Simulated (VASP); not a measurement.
# CoO (Fm-3m) in VASP: notebook

Runs on CoO. Level: r2SCAN. Tasks: single point.

Program: VASP 6.6.1. These are calculated values, not measurements. Logs are shortened: lines on timing, memory, paths and dates and some standing lists are left out, and cuts for length are marked.

### 1 The cell of the first run

Symmetry: Fm-3m, No. 225, cubic system. Conventional cell: a = 4.263 Å, b = 4.263 Å, c = 4.263 Å, α = 90.00°, β = 90.00°, γ = 90.00°. Co (site symmetry m-3m) has 6 O at 2.13 Å within 2.8 Å. Within 2.8 Å of O (site symmetry m-3m) lie 6 Co at 2.13 Å.

### 2 Single point, r2SCAN, collinear spin, ferromagnetic start

POSCAR

```
CoO
1.0
    3.0143960000      0.0000000000      0.0000000000
    1.5071980000      2.6105435131      0.0000000000
    1.5071980000      0.8701811710      2.4612440276
Co O
1 1
Direct
    0.0000000000      0.0000000000      0.0000000000
    0.5000000000      0.5000000000      0.5000000000
```

INCAR.step1

```
SYSTEM = CoO
  ALGO = Normal
  EDIFF = 1E-5
  ENCUT = 660
  GGA = PE
  GGA_COMPAT = .FALSE.
  ISMEAR = 1
  ISPIN = 2
  LASPH = .TRUE.
  LCHARG = .FALSE.
  LMAXMIX = 4
  LREAL = .FALSE.
  LWAVE = .TRUE.
  MAGMOM = 3.2 0
  NBANDS = 18
  NELM = 200
  PREC = Accurate
  SIGMA = 0.3
```

INCAR.step2

```
SYSTEM = CoO
  ALGO = Normal
  EDIFF = 1E-6
  ENCUT = 660
  GGA_COMPAT = .FALSE.
  ISIF = 2
  ISMEAR = 1
  ISPIN = 2
  ISTART = 1
  LASPH = .TRUE.
  LCHARG = .TRUE.
  LELF = .TRUE.
  LMAXMIX = 4
  LMIXTAU = .TRUE.
  LORBIT = 11
  LREAL = .FALSE.
  LVHAR = .TRUE.
  LWAVE = .FALSE.
  MAGMOM = 3.2 0
  METAGGA = R2SCAN
  NBANDS = 18
  NELM = 200
  PREC = Accurate
  SIGMA = 0.3
```

KPOINTS

```
k-points
0
G
  7 7 7
  0 0 0
```

Potentials or basis: VASP PAW PBE potentials, release 64 (Co, O).

Launch:

```bash
$ cat potpaw_PBE.64/Co/POTCAR potpaw_PBE.64/O/POTCAR > POTCAR
$ cp INCAR.step1 INCAR
$ mpirun -np 1 vasp_std > vasp.out
$ cp INCAR.step2 INCAR
$ mpirun -np 1 vasp_std > vasp.out
```

OUTCAR:

```text
SYSTEM = CoO
   EDIFF = 1E-6
   ENCUT = 660
   ISIF = 2
   ISMEAR = 1
   ISPIN = 2
   ISTART = 1
   LASPH = .TRUE.
   LORBIT = 11
   LREAL = .FALSE.
   METAGGA = R2SCAN
   NELM = 200
   PREC = Accurate

 ion  position               nearest neighbor table
   1  0.000  0.000  0.000-   2 2.13   2 2.13   2 2.13   2 2.13   2 2.13   2 2.13
   2  0.500  0.500  0.500-   1 2.13   1 2.13   1 2.13   1 2.13   1 2.13   1 2.13

  LATTYP: Found a face centered cubic cell.
 ALAT       =     4.2629997056

  Lattice vectors:

 A1 = (   3.0143960000,   0.0000000000,   0.0000000000)
 A2 = (   1.5071980000,   2.6105435131,   0.0000000000)
 A3 = (   1.5071980000,   0.8701811710,   2.4612440276)

Analysis of symmetry for initial positions (statically):
=====================================================================
 Subroutine PRICEL returns:
 Original cell was already a primitive cell.

 Routine SETGRP: Setting up the symmetry group for a
 face centered cubic supercell.

 Subroutine GETGRP returns: Found 48 space group operations
 (whereof 48 operations were pure point group operations)
 out of a pool of 48 trial point group operations.

The static configuration has the point symmetry O_h .

Analysis of symmetry for dynamics (positions and initial velocities):
=====================================================================
 Subroutine PRICEL returns:
 Original cell was already a primitive cell.

 Routine SETGRP: Setting up the symmetry group for a
 face centered cubic supercell.

 Subroutine GETGRP returns: Found 48 space group operations
 (whereof 48 operations were pure point group operations)
 out of a pool of 48 trial point group operations.

The dynamic configuration has the point symmetry O_h .

Analysis of structural, dynamic, and magnetic symmetry:
=====================================================================
 Subroutine PRICEL returns:
 Original cell was already a primitive cell.

 Routine SETGRP: Setting up the symmetry group for a
 face centered cubic supercell.

 Subroutine GETGRP returns: Found 48 space group operations
 (whereof 48 operations were pure point group operations)
 out of a pool of 48 trial point group operations.

The overall configuration has the point symmetry O_h .

 Subroutine INISYM returns: Found 48 space group operations
 (whereof 48 operations are pure point group operations),
 and found     1 'primitive' translations

----------------------------------------------------------------------------------------

                                     Primitive cell

  volume of cell :      19.3681

  direct lattice vectors                    reciprocal lattice vectors
     3.014396000  0.000000000  0.000000000     0.331741417 -0.191530996 -0.135432866
     1.507198000  2.610543513  0.000000000     0.000000000  0.383061993 -0.135432866
     1.507198000  0.870181171  2.461244028     0.000000000  0.000000000  0.406298599

  length of vectors
     3.014396000  3.014396000  3.014396000     0.406298599  0.406298599  0.406298599

  position of ions in fractional coordinates (direct lattice)
     0.000000000  0.000000000  0.000000000
     0.500000000  0.500000000  0.500000000

  ion indices of the primitive-cell ions
   primitive index   ion index
                 1           1
                 2           2

----------------------------------------------------------------------------------------

 KPOINTS: k-points

Automatic generation of k-mesh.
 Grid dimensions read from file:
 generate k-points for:    7    7    7

 Generating k-lattice:

  Cartesian coordinates                     Fractional coordinates (reciprocal lattice)
     0.047391631 -0.027361571 -0.019347552     0.142857143  0.000000000  0.000000000
     0.000000000  0.054723142 -0.019347552     0.000000000  0.142857143  0.000000000
     0.000000000  0.000000000  0.058042657     0.000000000  0.000000000  0.142857143

  Length of vectors
     0.058042657  0.058042657  0.058042657

  Shift w.r.t. Gamma in fractional coordinates (k-lattice)
     0.000000000  0.000000000  0.000000000

 Subroutine IBZKPT returns following result:
 ===========================================

 Found     20 irreducible k-points:

 Following reciprocal coordinates:
            Coordinates               Weight
  0.000000  0.000000  0.000000      1.000000
  0.142857  0.000000 -0.000000      8.000000
  0.285714  0.000000  0.000000      8.000000
  0.428571 -0.000000  0.000000      8.000000
  0.142857  0.142857 -0.000000      6.000000
  0.285714  0.142857  0.000000     24.000000
[... 12 lines left out ...]
 -0.428571  0.428571  0.142857     24.000000
 -0.285714  0.428571  0.142857     24.000000
   k-points           NKPTS =     20   k-points in BZ     NKDIM =     20   number of bands    NBANDS=     18
   number of dos      NEDOS =    301   number of ions     NIONS =      2
   total plane-waves  NPLWV =  21952
   dimension x,y,z NGX =    28 NGY =   28 NGZ =   28
   dimension x,y,z NGXF=    56 NGYF=   56 NGZF=   56
   ions per type =               1   1
   NGX,Y,Z   is equivalent  to a cutoff of  15.44, 15.44, 15.44 a.u.
   NGXF,Y,Z  is equivalent  to a cutoff of  30.88, 30.88, 30.88 a.u.
 SYSTEM =  CoO
   PREC   = accura    normal or accurate (medium, high low for compatibility)
   ISTART =      1    job   : 0-new  1-cont  2-samecut
   ICHARG =      0    charge: 1-file 2-atom 10-const
   ISPIN  =      2    spin polarized calculation?
   LNONCOLLINEAR =      F non collinear calculations
   LSORBIT =      F    spin-orbit coupling
   LASPH  =      T    aspherical Exc in radial PAW
   ENCUT  =  660.0 eV  48.51 Ry    6.96 a.u.   6.31  6.31  6.31*2*pi/ulx,y,z
   NELM   =    200;   NELMIN=  2; NELMDL=  0     # of ELM steps
   EDIFF  = 0.1E-05   stopping-criterion for ELM
   LREAL  =      F    real-space projection
   EDIFFG = 0.1E-04   stopping-criterion for IOM
   NSW    =      0    number of steps for IOM
   IBRION =     -1    ionic relax: 0-MD 1-quasi-New 2-CG
   NFREE  =      0    steps in history (QN), initial steepest desc. (CG)
   ISIF   =      2    stress and relaxation
   ISYM   =      2    0-nonsym 1-usesym 2-fastsym
   POTIM  = 0.5000    time-step for ionic-motion
   TEBEG  =    0.0;   TEEND  =   0.0 temperature during run
   PSTRESS=    0.0 pullay stress
   NELECT =      15.0000    total number of electrons
   NUPDOWN=      -1.0000    fix difference up-down
   EMIN   =  10.00;   EMAX   =-10.00  energy-range for DOS
   EFERMI =   0.00;   METHOD = LEGACY
   ISMEAR =     1;   SIGMA  =   0.30  broadening in eV -4-tet -1-fermi 0-gaus
   EFERMI_NEDOS =   21; number of points for ismear=-14 and -15
   IALGO  =     38    algorithm
   IMIX   =      4    mixing-type and parameters
     AMIX     =   0.40;   BMIX     =  1.00
     AMIX_MAG =   1.60;   BMIX_MAG =  1.00
  volume/ion in A,a.u.               =       9.68        65.35
  Fermi-wavevector in a.u.,A,eV,Ry     =   1.503407  2.841028 30.752338  2.260233
  Thomas-Fermi vector in A             =   2.614521
   LORBIT       =     11    0 simple, 1 ext, 2 COOP (PROOUT), +10 PAW based schemes
   METAGGA = R2SCAN    functional components
   LHFCALC =     F    Hartree Fock is set to
   AEXX    =    0.0000 exact exchange contribution
   IVDW    =     0    specifies the selected vdW correction
   LEPSILON=     F    determine dielectric tensor
   LRPA    =     F    only Hartree local field effects (RPA)
 spin polarized calculation
 Methfessel and Paxton  Order N= 1 SIGMA  =   0.30
  energy-cutoff  :      660.00
  volume of cell :       19.37
 maximum number of plane-waves:       757
 NGX is ok and might be reduce to    28

 number of electron      14.9999998 magnetization       3.0091501

 Free energy of the ion-electron system (eV)
  ---------------------------------------------------
  ext. energy  EPLUGINS =         0.00000000
  ---------------------------------------------------
  free energy    TOTEN  =       -21.06452885 eV

  energy without entropy =      -21.02698262  energy(sigma->0) =      -21.05201344

 E-fermi :   7.7226     XC(G=0): -13.0801

 val. band max:        7.6956145764   @ k =   0.4286   0.1429  -0.0000
 cond. band min:       7.7413627916   @ k =  -0.2857   0.1429  -0.0000
 fundamental gap:      0.0457482153
 Fermi energy:         7.7225947174

 spin component 1

 k-point     1 :       0.0000    0.0000    0.0000
  band No.  band energies     occupation
      1     -13.4899      1.00000
      2       3.7086      1.00000
      3       3.7086      1.00000
      4       4.1186      1.00000
      5       4.1186      1.00000
      6       4.1186      1.00000
[... 10 lines left out ...]
     17      30.0836      0.00000
     18      33.3451      0.00000
[... 379 lines left out ...]
 k-point    20 :      -0.2857    0.4286    0.1429
  band No.  band energies     occupation
      1     -12.2205      1.00000
      2       1.0323      1.00000
      3       1.2671      1.00000
      4       1.6215      1.00000
      5       4.3650      1.00000
      6       4.9057      1.00000
[... 10 lines left out ...]
     17      38.4305      0.00000
     18      38.5211      0.00000
 Fermi energy:         7.7225947174

 spin component 2

 k-point     1 :       0.0000    0.0000    0.0000
  band No.  band energies     occupation
      1     -12.9319      1.00000
      2       5.1849      1.00000
      3       5.1849      1.00000
      4       5.1849      1.00000
      5       6.6348      1.00000
      6       6.6348      1.00000
[... 10 lines left out ...]
     17      31.3531      0.00000
     18      34.5732      0.00000
[... 379 lines left out ...]
 k-point    20 :      -0.2857    0.4286    0.1429
  band No.  band energies     occupation
      1     -11.5357      1.00000
      2       1.8974      1.00000
      3       1.9070      1.00000
      4       3.0769      1.00000
      5       7.1949      1.01606
      6       7.5272      0.94174
[... 10 lines left out ...]
     17      39.0700      0.00000
     18      39.9110      0.00000

------------------------ aborting loop because EDIFF is reached ----------------------------------------

  FORCE on cell =-STRESS in cart. coord.  units (eV):
  Direction    XX          YY          ZZ          XY          YZ          ZX
  --------------------------------------------------------------------------------------
  -------------------------------------------------------------------------------------
  Total       -0.8973447     -0.8973447     -0.8973447     -0.0000000      0.0000000      0.0000000
  in kB      -74.2307722    -74.2307722    -74.2307722     -0.0000000      0.0000000      0.0000000
  external PRESSURE =     -74.2307722 kB  Pullay stress =       0.0000000 kB

 VOLUME and BASIS-vectors are now :
 -----------------------------------------------------------------------------
  energy-cutoff  :      660.00
  volume of cell :       19.37
      direct lattice vectors                 reciprocal lattice vectors
     3.014396000  0.000000000  0.000000000     0.331741417 -0.191530996 -0.135432866
     1.507198000  2.610543513  0.000000000     0.000000000  0.383061993 -0.135432866
     1.507198000  0.870181171  2.461244028     0.000000000  0.000000000  0.406298599

 POSITION                                       TOTAL-FORCE (eV/Angst)
 -----------------------------------------------------------------------------------
      0.00000      0.00000      0.00000         0.000000     -0.000000      0.000000
      3.01440      1.74036      1.23062        -0.000000      0.000000      0.000000
 -----------------------------------------------------------------------------------
    total drift:                                0.000000      0.000000      0.000000

  FREE ENERGIE OF THE ION-ELECTRON SYSTEM (eV)
  ---------------------------------------------------
  free  energy   TOTEN  =       -21.0645288488 eV

  energy  without entropy=      -21.0269826218  energy(sigma->0) =      -21.05201344

 total charge

# of ion       s       p       d       tot
------------------------------------------
    1        0.296   0.364   7.101   7.761
    2        1.552   3.478   0.000   5.030
--------------------------------------------------
tot          1.848   3.842   7.101  12.790

 magnetization (x)

# of ion       s       p       d       tot
------------------------------------------
    1        0.023   0.019   2.657   2.699
    2        0.029   0.261   0.000   0.290
--------------------------------------------------
tot          0.052   0.280   2.657   2.990
```

Wall time 1.9 min (1 thread of Intel Xeon 8481C, shared host); peak memory 0.19 GiB.

What came out:

```
Free energy                                           : -21.0645 eV
Pressure                                              : -7.4 GPa
Band gap on the k mesh                                : zero (filled and empty bands overlap)
Net moment                                            : 3.01 μB per cell
Site moments                                          : Co +2.70; O +0.29 μB
Valence electrons inside the program's atomic spheres : Co 7.76; O 5.03
```

Caveat: the k points lie up to 0.36 Å⁻¹ apart, too coarse for converged energies and pressures of a metal; the PAW data sets were made with another functional, which shifts forces and pressure a little; a cell with one magnetic atom can't hold antiferromagnetic order, which such compounds often take; semilocal functionals often make such compounds metallic where correlation or magnetic order opens a gap, which also shifts bond lengths. With open d or f shells a metallic result of r2SCAN can be an artefact of self-interaction; +U or a hybrid may open a gap.

### 3 Single point, r2SCAN, collinear spin, ferromagnetic start

POSCAR is that of step 2.

INCAR.step1

```
SYSTEM = CoO
PREC     = Accurate       ! precision mode
ENCUT    = 660            ! plane-wave cutoff, eV
ISMEAR   = 1              ! smearing method
SIGMA    = 0.3            ! smearing width, eV
LREAL    = .False.        ! projectors in reciprocal space
LASPH    = .True.         ! aspherical terms in the spheres
NELM     = 200            ! most SCF steps
ISPIN    = 2              ! spin polarisation
MAGMOM   = 3.2 0          ! initial moments
LMAXMIX  = 4              ! l up to which the mixer works
NBANDS   = 18             ! bands
GGA      = PE             ! functional
ALGO     = Normal         ! electronic algorithm
EDIFF    = 1E-5           ! SCF threshold, eV
LWAVE    = .True.         ! write WAVECAR
LCHARG   = .False.        ! write CHGCAR
GGA_COMPAT= .False.
```

INCAR.step2

```
SYSTEM = CoO
PREC     = Accurate       ! precision mode
ENCUT    = 660            ! plane-wave cutoff, eV
EDIFF    = 1E-6           ! SCF threshold, eV
ISMEAR   = 1              ! smearing method
SIGMA    = 0.3            ! smearing width, eV
LREAL    = .False.        ! projectors in reciprocal space
LASPH    = .True.         ! aspherical terms in the spheres
NELM     = 200            ! most SCF steps
ALGO     = Normal         ! electronic algorithm
ISIF     = 2              ! what is computed and relaxed
LWAVE    = .False.        ! write WAVECAR
LCHARG   = .False.        ! write CHGCAR
ISPIN    = 2              ! spin polarisation
MAGMOM   = 3.2 0          ! initial moments
LORBIT   = 11             ! projections on sites
LMAXMIX  = 4              ! l up to which the mixer works
METAGGA  = R2SCAN         ! meta-GGA
LMIXTAU  = .True.       
NBANDS   = 18             ! bands
ISTART   = 1            
GGA_COMPAT= .False.
```

KPOINTS

```
Automatic mesh
0
Gamma
  5 5 5
  0 0 0
```

Potentials or basis: VASP PAW PBE potentials, release 64 (Co, O).

Launch:

```bash
$ cat potpaw_PBE.64/Co/POTCAR potpaw_PBE.64/O/POTCAR > POTCAR
$ cp INCAR.step1 INCAR
$ mpirun -np 1 vasp_std > vasp.out
$ cp INCAR.step2 INCAR
$ mpirun -np 1 vasp_std > vasp.out
```

OUTCAR:

```text
SYSTEM = CoO
   PREC = Accurate
   ENCUT = 660
   EDIFF = 1E-6
   ISMEAR = 1
   LREAL = .False.
   LASPH = .True.
   NELM = 200
   ISIF = 2
   ISPIN = 2
   LORBIT = 11
   METAGGA = R2SCAN
   ISTART = 1

 ion  position               nearest neighbor table
   1  0.000  0.000  0.000-   2 2.13   2 2.13   2 2.13   2 2.13   2 2.13   2 2.13
   2  0.500  0.500  0.500-   1 2.13   1 2.13   1 2.13   1 2.13   1 2.13   1 2.13

  LATTYP: Found a face centered cubic cell.
 ALAT       =     4.2629997056

  Lattice vectors:

 A1 = (   3.0143960000,   0.0000000000,   0.0000000000)
[... 617 lines left out ...]
  external PRESSURE =     -72.0436287 kB  Pullay stress =       0.0000000 kB

 VOLUME and BASIS-vectors are now :
 -----------------------------------------------------------------------------
  energy-cutoff  :      660.00
  volume of cell :       19.37
      direct lattice vectors                 reciprocal lattice vectors
     3.014396000  0.000000000  0.000000000     0.331741417 -0.191530996 -0.135432866
     1.507198000  2.610543513  0.000000000     0.000000000  0.383061993 -0.135432866
     1.507198000  0.870181171  2.461244028     0.000000000  0.000000000  0.406298599

 POSITION                                       TOTAL-FORCE (eV/Angst)
 -----------------------------------------------------------------------------------
      0.00000      0.00000      0.00000         0.000000     -0.000000      0.000000
      3.01440      1.74036      1.23062        -0.000000      0.000000      0.000000
 -----------------------------------------------------------------------------------
    total drift:                                0.000000      0.000000      0.000000

  FREE ENERGIE OF THE ION-ELECTRON SYSTEM (eV)
  ---------------------------------------------------
  free  energy   TOTEN  =       -21.0559873281 eV

  energy  without entropy=      -21.0119998375  energy(sigma->0) =      -21.04132483

 total charge

# of ion       s       p       d       tot
------------------------------------------
    1        0.295   0.364   7.101   7.761
    2        1.552   3.479   0.000   5.030
--------------------------------------------------
tot          1.847   3.843   7.101  12.791

 magnetization (x)

# of ion       s       p       d       tot
------------------------------------------
    1        0.023   0.019   2.657   2.698
    2        0.029   0.261   0.000   0.290
--------------------------------------------------
tot          0.052   0.279   2.657   2.988
```

Wall time 48 s (1 thread of Intel Xeon 8481C, shared host); peak memory 0.19 GiB.

Results:

- Free energy: -21.0560 eV
- Pressure: -7.2 GPa
- Band gap on the k mesh: zero (filled and empty bands overlap)
- Net moment: 3.01 μB per cell
- Site moments: Co +2.70; O +0.29 μB
- Valence electrons inside the program's atomic spheres: Co 7.76; O 5.03

Caveat: the k points lie up to 0.51 Å⁻¹ apart, too coarse for converged energies and pressures of a metal; the PAW data sets were made with another functional, which shifts forces and pressure a little; a cell with one magnetic atom can't hold antiferromagnetic order, which such compounds often take; semilocal functionals often make such compounds metallic where correlation or magnetic order opens a gap, which also shifts bond lengths.

The gap in the log of VASP goes by the Fermi energy; the results here count the filled bands.